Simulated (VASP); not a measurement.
# WC (P-6m2) in VASP: notebook

Runs on WC. Level: PBEsol. Tasks: single point.

All numbers are computed with VASP 6.6.1; they aren't measurements. Logs are shortened: lines on timing, memory, paths and dates and some standing lists are left out, and cuts for length are marked.

### 1 The cell of the first run

Symmetry: P-6m2, No. 187, hexagonal system. Conventional cell: a = 2.901 Å, b = 2.901 Å, c = 2.716 Å, α = 90.00°, β = 90.00°, γ = 120.00°. Within 3.0 Å of W (site symmetry -6m2) lie 6 C at 2.16 Å and 8 W at 2.72 to 2.90 Å. Within 3.0 Å of C (site symmetry -6m2) lie 6 W at 2.16 Å and 8 C at 2.72 to 2.90 Å.

### 2 Single point, PBEsol (strain +0.000 along x and y, -0.040 along z)

INCAR reads:

```
  PREC = Accurate
  ENCUT = 1300
  EDIFF = 1E-6
  ISMEAR = 0
  SIGMA = 0.15
  LREAL = False
  LASPH = True
  NELM = 120
  ALGO = Normal
  ISIF = 2
  LWAVE = False
  LCHARG = False
  GGA = PS
  NBANDS = 16
  GGA_COMPAT = False
```

KPOINTS reads:

```
Automatic mesh
0
Gamma
  18 18 16
```

POSCAR reads:

```
WC
1.0
    2.9005014360      0.0000000000      0.0000000000
   -1.4502507180      2.5119079273      0.0000000000
    0.0000000000      0.0000000000      2.7158400000
W C
1 1
Direct
    0.0000000000      0.0000000000      0.0000000000
    0.6666666667      0.3333333333      0.5000000000
```

Potentials or basis: VASP PAW PBE potentials, release 64 (W_sv, C_h).

Command:

```bash
cat potpaw_PBE.64/W_sv/POTCAR potpaw_PBE.64/C_h/POTCAR > POTCAR
mpirun -np 1 vasp_std > vasp.out
```

OUTCAR:

```text
PREC = Accurate
   ENCUT = 1300
   EDIFF = 1E-6
   ISMEAR = 0
   LREAL = False
   LASPH = True
   NELM = 120
   ISIF = 2
   GGA = PS

 ion  position               nearest neighbor table
   1  0.000  0.000  0.000-   2 2.16   2 2.16   2 2.16   2 2.16   2 2.16   2 2.16
   2  0.667  0.333  0.500-   1 2.16   1 2.16   1 2.16   1 2.16   1 2.16   1 2.16

  LATTYP: Found a hexagonal cell.
 ALAT       =     2.9005014360
 C/A-ratio  =     0.9363346511

  Lattice vectors:

 A1 = (   2.9005014360,   0.0000000000,   0.0000000000)
 A2 = (  -1.4502507180,   2.5119079273,   0.0000000000)
 A3 = (   0.0000000000,   0.0000000000,   2.7158400000)

Analysis of symmetry for initial positions (statically):
=====================================================================
 Subroutine PRICEL returns:
 Original cell was already a primitive cell.

 Routine SETGRP: Setting up the symmetry group for a
 hexagonal supercell.

 Subroutine GETGRP returns: Found 12 space group operations
 (whereof 12 operations were pure point group operations)
 out of a pool of 24 trial point group operations.

The static configuration has the point symmetry D_3h.

Analysis of symmetry for dynamics (positions and initial velocities):
=====================================================================
 Subroutine PRICEL returns:
 Original cell was already a primitive cell.

 Routine SETGRP: Setting up the symmetry group for a
 hexagonal supercell.

 Subroutine GETGRP returns: Found 12 space group operations
 (whereof 12 operations were pure point group operations)
 out of a pool of 24 trial point group operations.

The dynamic configuration has the point symmetry D_3h.

 Subroutine INISYM returns: Found 12 space group operations
 (whereof 12 operations are pure point group operations),
 and found     1 'primitive' translations

----------------------------------------------------------------------------------------

                                     Primitive cell

  volume of cell :      19.7870

  direct lattice vectors                    reciprocal lattice vectors
     2.900501436  0.000000000  0.000000000     0.344767973  0.199051882  0.000000000
    -1.450250718  2.511907927  0.000000000     0.000000000  0.398103764  0.000000000
     0.000000000  0.000000000  2.715840000     0.000000000  0.000000000  0.368210204

  length of vectors
     2.900501436  2.900501436  2.715840000     0.398103764  0.398103764  0.368210204

  position of ions in fractional coordinates (direct lattice)
     0.000000000  0.000000000  0.000000000
     0.666666667  0.333333333  0.500000000

  ion indices of the primitive-cell ions
   primitive index   ion index
                 1           1
                 2           2

----------------------------------------------------------------------------------------

 KPOINTS: Automatic mesh

Automatic generation of k-mesh.
 Grid dimensions read from file:
 generate k-points for:   18   18   16

 Generating k-lattice:

  Cartesian coordinates                     Fractional coordinates (reciprocal lattice)
     0.019153776  0.011058438  0.000000000     0.055555556  0.000000000  0.000000000
     0.000000000  0.022116876  0.000000000     0.000000000  0.055555556  0.000000000
     0.000000000  0.000000000  0.023013138     0.000000000  0.000000000  0.062500000

  Length of vectors
     0.022116876  0.022116876  0.023013138

  Shift w.r.t. Gamma in fractional coordinates (k-lattice)
     0.000000000  0.000000000  0.000000000

 Subroutine IBZKPT returns following result:
 ===========================================

 Found    333 irreducible k-points:

 Following reciprocal coordinates:
            Coordinates               Weight
  0.000000  0.000000  0.000000      1.000000
  0.055556 -0.000000  0.000000      6.000000
  0.111111 -0.000000  0.000000      6.000000
  0.166667  0.000000  0.000000      6.000000
  0.222222 -0.000000  0.000000      6.000000
  0.277778  0.000000  0.000000      6.000000
[... 16 lines left out ...]
  0.333333  0.111111  0.000000     12.000000
  0.388889  0.111111  0.000000     12.000000
 [... further k-points ...]
   k-points           NKPTS =    333   k-points in BZ     NKDIM =    333   number of bands    NBANDS=     16
   number of dos      NEDOS =    301   number of ions     NIONS =      2
   total plane-waves  NPLWV =  41472
   dimension x,y,z NGX =    36 NGY =   36 NGZ =   32
   dimension x,y,z NGXF=    72 NGYF=   72 NGZF=   64
   ions per type =               1   1
   NGX,Y,Z   is equivalent  to a cutoff of  20.63, 20.63, 19.59 a.u.
   NGXF,Y,Z  is equivalent  to a cutoff of  41.27, 41.27, 39.18 a.u.
 SYSTEM =  unknown system
   PREC   = accura    normal or accurate (medium, high low for compatibility)
   ISTART =      0    job   : 0-new  1-cont  2-samecut
   ICHARG =      2    charge: 1-file 2-atom 10-const
   ISPIN  =      1    spin polarized calculation?
   LNONCOLLINEAR =      F non collinear calculations
   LSORBIT =      F    spin-orbit coupling
   LASPH  =      T    aspherical Exc in radial PAW
   ENCUT  = 1300.0 eV  95.55 Ry    9.77 a.u.   8.53  8.53  7.98*2*pi/ulx,y,z
   NELM   =    120;   NELMIN=  2; NELMDL= -5     # of ELM steps
   EDIFF  = 0.1E-05   stopping-criterion for ELM
   LREAL  =      F    real-space projection
   EDIFFG = 0.1E-04   stopping-criterion for IOM
   NSW    =      0    number of steps for IOM
   IBRION =     -1    ionic relax: 0-MD 1-quasi-New 2-CG
   NFREE  =      0    steps in history (QN), initial steepest desc. (CG)
   ISIF   =      2    stress and relaxation
   ISYM   =      2    0-nonsym 1-usesym 2-fastsym
   POTIM  = 0.5000    time-step for ionic-motion
   TEBEG  =    0.0;   TEEND  =   0.0 temperature during run
   PSTRESS=    0.0 pullay stress
   NELECT =      18.0000    total number of electrons
   NUPDOWN=      -1.0000    fix difference up-down
   EMIN   =  10.00;   EMAX   =-10.00  energy-range for DOS
   EFERMI =   0.00;   METHOD = LEGACY
   ISMEAR =     0;   SIGMA  =   0.15  broadening in eV -4-tet -1-fermi 0-gaus
   EFERMI_NEDOS =   21; number of points for ismear=-14 and -15
   IALGO  =     38    algorithm
   IMIX   =      4    mixing-type and parameters
     AMIX     =   0.40;   BMIX     =  1.00
     AMIX_MAG =   1.60;   BMIX_MAG =  1.00
  volume/ion in A,a.u.               =       9.89        66.76
  Fermi-wavevector in a.u.,A,eV,Ry     =   1.586251  2.997580 34.234889  2.516193
  Thomas-Fermi vector in A             =   2.685591
   LORBIT       =      0    0 simple, 1 ext, 2 COOP (PROOUT), +10 PAW based schemes
   GGA     = PS    functional components
   LHFCALC =     F    Hartree Fock is set to
   AEXX    =    0.0000 exact exchange contribution
   IVDW    =     0    specifies the selected vdW correction
   LEPSILON=     F    determine dielectric tensor
   LRPA    =     F    only Hartree local field effects (RPA)
 non-spin polarized calculation
 Gauss-broadening in eV      SIGMA  =   0.15
  energy-cutoff  :     1300.00
  volume of cell :       19.79
 maximum number of plane-waves:      2152
 NGX is ok and might be reduce to    36

 number of electron      18.0000000 magnetization

 Free energy of the ion-electron system (eV)
  ---------------------------------------------------
  ext. energy  EPLUGINS =         0.00000000
  ---------------------------------------------------
  free energy    TOTEN  =       -23.79404108 eV

  energy without entropy =      -23.79005973  energy(sigma->0) =      -23.79205040

 E-fermi :  12.0195     XC(G=0): -14.2225

 val. band max:       12.0113870333   @ k =   0.0556  -0.0000   0.1875
 cond. band min:      12.0237889804   @ k =   0.0556  -0.0000   0.1250
 fundamental gap:      0.0124019471
 Fermi energy:        12.0194739812

 k-point     1 :       0.0000    0.0000    0.0000
  band No.  band energies     occupation
      1     -61.8430      2.00000
      2     -25.7735      2.00000
      3     -25.7735      2.00000
      4     -25.7157      2.00000
      5      -2.8397      2.00000
      6       7.3918      2.00000
[... 8 lines left out ...]
     15      27.0729      0.00000
     16      28.8558      0.00000

 k-point     2 :       0.0556   -0.0000    0.0000
  band No.  band energies     occupation
      1     -61.8411      2.00000
      2     -25.8014      2.00000
      3     -25.7798      2.00000
      4     -25.7123      2.00000
      5      -2.7542      2.00000
      6       7.3919      2.00000
[... 8 lines left out ...]
     15      26.7917      0.00000
     16      29.0317      0.00000

 k-point     3 :       0.1111   -0.0000    0.0000
  band No.  band energies     occupation
      1     -61.8358      2.00000
      2     -25.8812      2.00000
      3     -25.7977      2.00000
      4     -25.7024      2.00000
      5      -2.5051      2.00000
      6       7.2412      2.00000
[... 8 lines left out ...]
     15      26.3720      0.00000
     16      29.5376      0.00000

 k-point     4 :       0.1667    0.0000    0.0000
  band No.  band energies     occupation
      1     -61.8276      2.00000
      2     -26.0016      2.00000
      3     -25.8252      2.00000
      4     -25.6873      2.00000
      5      -2.1132      2.00000
      6       6.8013      2.00000
[... 8 lines left out ...]
     15      26.1153      0.00000
     16      30.3143      0.00000
[... 324 lines left out ...]
 k-point    22 :       0.2778    0.1111    0.0000
  band No.  band energies     occupation
      1     -61.7938      2.00000
      2     -26.4324      2.00000
      3     -25.9794      2.00000
      4     -25.6250      2.00000
      5      -0.2772      2.00000
      6       5.2531      2.00000
[... 8 lines left out ...]
     15      27.4284      0.00000
     16      28.7985      0.00000

 k-point    23 :       0.3333    0.1111    0.0000
  band No.  band energies     occupation
      1     -61.7860      2.00000
      2     -26.5284      2.00000
      3     -26.0137      2.00000
      4     -25.6106      2.00000
      5       0.2321      2.00000
      6       4.9578      2.00000
[... 8 lines left out ...]
     15      27.2035      0.00000
     16      28.8582      0.00000

 k-point    24 :       0.3889    0.1111    0.0000
  band No.  band energies     occupation
      1     -61.7809      2.00000
      2     -26.5904      2.00000
      3     -26.0360      2.00000
      4     -25.6012      2.00000
      5       0.5954      2.00000
      6       4.7754      2.00000
[... 8 lines left out ...]
     15      26.3722      0.00000
     16      29.6528      0.00000

 [... further k-points ...]

------------------------ aborting loop because EDIFF is reached ----------------------------------------

  FORCE on cell =-STRESS in cart. coord.  units (eV):
  Direction    XX          YY          ZZ          XY          YZ          ZX
  --------------------------------------------------------------------------------------
  -------------------------------------------------------------------------------------
  Total        1.1438962      1.1438962      5.6178473      0.0000000      0.0000000      0.0000000
  in kB       92.6224431     92.6224431    454.8828173      0.0000000      0.0000000      0.0000000
  external PRESSURE =     213.3759012 kB  Pullay stress =       0.0000000 kB

 VOLUME and BASIS-vectors are now :
 -----------------------------------------------------------------------------
  energy-cutoff  :     1300.00
  volume of cell :       19.79
      direct lattice vectors                 reciprocal lattice vectors
     2.900501436  0.000000000  0.000000000     0.344767973  0.199051882  0.000000000
    -1.450250718  2.511907927  0.000000000     0.000000000  0.398103764  0.000000000
     0.000000000  0.000000000  2.715840000     0.000000000  0.000000000  0.368210204

 POSITION                                       TOTAL-FORCE (eV/Angst)
 -----------------------------------------------------------------------------------
      0.00000      0.00000      0.00000         0.000000      0.000000      0.000000
      1.45025      0.83730      1.35792        -0.000000      0.000000      0.000000
 -----------------------------------------------------------------------------------
    total drift:                               -0.000000      0.000000      0.000000

  FREE ENERGIE OF THE ION-ELECTRON SYSTEM (eV)
  ---------------------------------------------------
  free  energy   TOTEN  =       -23.7940410841 eV

  energy  without entropy=      -23.7900597257  energy(sigma->0) =      -23.79205040
```

Wall time 5.6 min (1 thread of AMD EPYC 7R13 (Zen 3), shared host); peak memory 0.5 GiB.

Results:

```
Free energy            : -23.7940 eV
Pressure               : 21.3 GPa
Band gap on the k mesh : zero (bands 9 and 10 overlap by 1.53 eV)
```

Stress tensor (GPa, compression positive):
```
 9.26  0.00  0.00
 0.00  9.26  0.00
 0.00  0.00 45.49
```

Levels at points of the mesh, in eV from the Fermi level:
| k point | band 5 | band 6 | band 7 | band 8 | band 9 | band 10 | band 11 | band 12 | band 13 | band 14 |
| --- | --- | --- | --- | --- | --- | --- | --- | --- | --- | --- |
| (0.00, 0.00, 0.00) | -14.86 | -4.63 | -3.89 | -3.89 | 0.52 | 3.53 | 3.53 | 6.07 | 6.07 | 6.27 |
| (0.50, 0.00, 0.00) | -11.48 | -7.36 | -3.88 | -3.36 | -0.77 | 2.66 | 4.51 | 4.70 | 7.37 | 10.43 |
| (0.00, 0.00, 0.50) | -10.25 | -8.96 | -2.59 | -2.59 | -0.66 | -0.66 | 4.38 | 4.38 | 4.61 | 10.46 |
| (0.50, 0.00, 0.50) | -11.66 | -6.79 | -4.92 | -4.20 | 0.43 | 4.46 | 5.90 | 7.05 | 9.64 | 11.04 |

Caveat: the cell differs from its parent crystal (strain +0.000 along x and y, -0.040 along z); the stress differs along the axes, from 9 to 45 GPa; the PAW data sets were made with another functional, which shifts forces and pressure a little; spin-orbit coupling is left out, which moves the levels of the heavy elements.

### 3 Single point, PBEsol (strain +0.080 along x and y, +0.080 along z)

INCAR reads:

```
PREC = Accurate
ENCUT = 600
EDIFF = 1E-6
ISMEAR = 0
SIGMA = 0.15
LREAL = F
LASPH = T
NELM = 120
ALGO = Normal
ISIF = 2
LWAVE = F
LCHARG = F
GGA = PS
NBANDS = 16
GGA_COMPAT = F
```

KPOINTS is that of step 2.

POSCAR reads:

```
WC
1.0
    3.1325415509      0.0000000000      0.0000000000
   -1.5662707754      2.7128605615      0.0000000000
    0.0000000000      0.0000000000      3.0553200000
W C
1 1
Direct
    0.0000000000      0.0000000000      0.0000000000
    0.6666666667      0.3333333333      0.5000000000
```

Potentials or basis: VASP PAW PBE potentials, release 64 (W_sv, C).

Command:

```bash
cat potpaw_PBE.64/W_sv/POTCAR potpaw_PBE.64/C/POTCAR > POTCAR
mpirun -np 1 vasp_std > vasp.out
```

Wall time 1.8 min (1 thread of Intel Xeon 8481C, shared host); peak memory 0.29 GiB.

The run converged. Its results:

- Free energy: -22.7348 eV
- Pressure: -57.3 GPa
- Band gap on the k mesh: zero (bands 9 and 10 overlap by 0.97 eV)

Stress tensor (GPa, compression positive):
```
-54.05   0.00   0.00
  0.00 -54.05   0.00
  0.00   0.00 -63.84
```

Levels at points of the mesh, in eV from the Fermi level:
| k point | band 6 | band 7 | band 8 | band 9 | band 10 | band 11 | band 12 | band 13 |
| --- | --- | --- | --- | --- | --- | --- | --- | --- |
| (0.00, 0.00, 0.00) | -3.21 | -2.51 | -2.51 | 0.12 | 2.28 | 2.28 | 4.50 | 4.50 |
| (0.50, 0.00, 0.00) | -5.97 | -2.75 | -2.64 | -0.32 | 1.69 | 3.30 | 3.52 | 5.56 |
| (0.00, 0.00, 0.50) | -7.29 | -1.50 | -1.50 | -0.40 | -0.40 | 2.78 | 3.89 | 3.89 |
| (0.50, 0.00, 0.50) | -5.19 | -3.59 | -3.29 | 0.04 | 3.14 | 3.76 | 4.74 | 7.07 |

Caveat: the cell differs from its parent crystal (strain +0.080 along x and y, +0.080 along z); the stress differs along the axes, from -64 to -54 GPa; the PAW data sets were made with another functional, which shifts forces and pressure a little; spin-orbit coupling is left out, which moves the levels of the heavy elements.

The gap in the log of VASP goes by the Fermi energy; the results here count the filled bands.